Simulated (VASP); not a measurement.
Input of a VASP 6.6.1 run:

File INCAR:

```
PREC = Accurate
ENCUT = 520
EDIFF = 1E-6
ISMEAR = 0
SIGMA = 0.05
LREAL = F
LASPH = T
NELM = 150
ALGO = Normal
ISIF = 2
LWAVE = F
LCHARG = F
ISPIN = 2
MAGMOM = 1.05 1.05
LORBIT = 11
GGA = PE
NBANDS = 12
```

The input KPOINTS:

```
Automatic mesh
0
Gamma
  6 6 6
```

File POSCAR:

```
H
1.0
    5.8315000000      0.0000000000      0.0000000000
   -2.9157500000      5.0502271422      0.0000000000
    0.0000000000      0.0000000000      4.3519000000
H
2
Direct
    0.3333333333      0.6666666667      0.2500000000
    0.6666666667      0.3333333333      0.7500000000
```

Potentials or basis: VASP PAW PBE potentials, release 64 (H).

Command:

```console
$ cat potpaw_PBE.64/H/POTCAR > POTCAR
$ mpirun -np 1 vasp_std > vasp.out
```

Question: What does it give for the pressure?

Answer: 0.0 GPa.

Question: What does it give for the band gap on the k mesh?

Answer: 6.82 eV (least direct gap 7.16 eV).

Question: Estimate the net moment.

Answer: 2.00 μB per cell.

Caveat: the nearest neighbours stand farther apart than a usual bond. A k mesh can miss the band edges.

The PBE single point behind this (2 atoms in its input) took 85 s on one MPI rank of AMD EPYC 9755. The host was shared with other jobs.
